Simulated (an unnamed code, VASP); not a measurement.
# Two plane-wave programs on AlGaAs2

```
Al Ga As
1.0
     2.00566    1.15797    6.54588
    -2.00566    1.15797    6.54588
     0.00000   -2.31594    6.54588
Al Ga As
1 1 2
Direct
  0.00994 0.00994 0.00994
  0.50004 0.50004 0.50004
  0.12256 0.12256 0.12256
  0.62397 0.62397 0.62397
```

Change from the starting cell: mode 12 (353.7 1/cm) frozen in, largest displacement +0.200 Å.

Alike in both runs: task single point; functional LDA; k mesh 12 × 12 × 12; occupations gaussian, width 0.05 eV; no spin polarisation.

|  | VASP | unnamed code |
| --- | --- | --- |
| version | VASP 6.6.1 | unnamed code |
| potentials or method | VASP PAW LDA potentials, release 64 (Al, Ga_d, As) | scalar-relativistic, plane waves, PAW |
| plane-wave cutoff (eV) | 500 | 420 |
| valence electrons in the cell | 26 | 46 |

```csv
,VASP,unnamed code,unnamed code less VASP
gap on the k mesh at the Fermi level (eV),0.28,0.24,-0.039
least direct gap on the mesh (eV),0.28,0.24,-0.039
pressure (GPa),-0.5,-0.8,-0.29
"traceless stress, the component that is largest in VASP (GPa)",5.77,5.63,-0.146
rms of the force components (eV/Å),1.329,1.312,-0.0169
```

LDA's correlation is that of Perdew and Zunger in VASP and of Perdew and Wang (1992) in the unnamed code. Atom by atom the forces differ by 0.017 eV/Å (rms over components). VASP's potentials hold 26 valence electrons a cell and the unnamed code's 46, so a difference there can come from the potentials and not from the codes.

Run times:

- unnamed code: 20 s of wall time on 2 threads of an Arm Neoverse V1, started by `dft run input.yaml --threads 2 --pin off --max-ram 5120MiB --backend cpu --events-out ev --progress --plain --runs-dir out`.

Each time is that of a single run on a host shared with other jobs, which can slow it. A run may also have computed things that aren't shown. The unnamed code was a development build.
